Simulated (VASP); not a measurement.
Wanted: the native input for a VASP 6.6.1 run.

```
Task                   : relaxation of cell and atoms
Functional             : r2SCAN
Potentials or basis    : VASP PAW PBE potentials, release 64 (I)
Cutoff                 : 600 eV
k mesh                 : 7 × 7 × 4
Occupations            : fermi-dirac, width 0.05 eV
Spin                   : no spin polarisation
Dipole correction      : no
Further INCAR settings : ALGO = Normal; EDIFF = 1e-07; IBRION = 2; EDIFFG = -0.01; NSW = 80; ISIF = 3
```

The system is I.

```
I
1.0
     3.59000    0.00000    0.00000
    -1.79500    3.10903    0.00000
     0.00000    0.00000    5.86247
I
2
Direct
  0.33333 0.66667 0.25000
  0.66667 0.33333 0.75000
```

One way to write it, as run:

POSCAR

```
I
1.0
    3.5900000000      0.0000000000      0.0000000000
   -1.7950000000      3.1090311996      0.0000000000
    0.0000000000      0.0000000000      5.8624700000
I
2
Direct
    0.3333333333      0.6666666667      0.2500000000
    0.6666666667      0.3333333333      0.7500000000
```

INCAR.step1

```
SYSTEM = I
PREC     = Accurate       ! precision mode
ENCUT    = 600            ! plane-wave cutoff, eV
ISMEAR   = -1             ! smearing method
SIGMA    = 0.05           ! smearing width, eV
LREAL    = .False.        ! projectors in reciprocal space
LASPH    = .True.         ! aspherical terms in the spheres
NELM     = 80             ! most SCF steps
GGA      = PE             ! functional
ALGO     = Normal         ! electronic algorithm
EDIFF    = 1E-4           ! SCF threshold, eV
LWAVE    = .True.         ! write WAVECAR
LCHARG   = .False.        ! write CHGCAR
```

INCAR.step2

```
SYSTEM = I
PREC     = Accurate       ! precision mode
ENCUT    = 600            ! plane-wave cutoff, eV
EDIFF    = 1E-7           ! SCF threshold, eV
ISMEAR   = -1             ! smearing method
SIGMA    = 0.05           ! smearing width, eV
LREAL    = .False.        ! projectors in reciprocal space
LASPH    = .True.         ! aspherical terms in the spheres
NELM     = 80             ! most SCF steps
ALGO     = Normal         ! electronic algorithm
ISIF     = 3              ! what is computed and relaxed
LWAVE    = .False.        ! write WAVECAR
LCHARG   = .False.        ! write CHGCAR
METAGGA  = R2SCAN         ! meta-GGA
LMIXTAU  = .True.       
IBRION   = 2              ! ionic algorithm
NSW      = 80             ! ionic steps
EDIFFG   = -0.01          ! ionic threshold
ISTART   = 1
```

KPOINTS

```
regular mesh
0
Gamma
  7 7 4
  0 0 0
```

Potentials or basis: VASP PAW PBE potentials, release 64 (I).

Command:

```bash
$ cat potpaw_PBE.64/I/POTCAR > POTCAR
$ cp INCAR.step1 INCAR
$ mpirun -np 1 vasp_std > vasp.out
$ cp INCAR.step2 INCAR
$ mpirun -np 1 vasp_std > vasp.out
```

Results of the run:

The relaxed volume is 40.62 Å³/atom and the relaxed cell is a = 3.387 Å, b = 3.387 Å, c = 8.176 Å, α = 90.00°, β = 90.00°, γ = 120.00°. The space group after relaxing (to 0.1 Å) is P6_3/mmc (No. 194) and the energy gained by relaxing is 213.1 meV/atom. The ionic steps are 35, the pressure after relaxing is 0.0 GPa and the band gap on the k mesh is zero (bands 7 and 8 overlap by 2.80 eV).

Caveat: the volume moved by over 15 % at a fixed basis, so the end points are rough; the PAW data sets were made with another functional, which shifts forces and pressure a little; spin-orbit coupling is left out, which moves the levels of the heavy elements.

Run time: 38 min on 1 thread of Intel(R) Xeon(R) Platinum 8259CL CPU @ 2.50GHz (Skylake/Cascade Lake), on a shared host, peak memory 0.23 GiB.
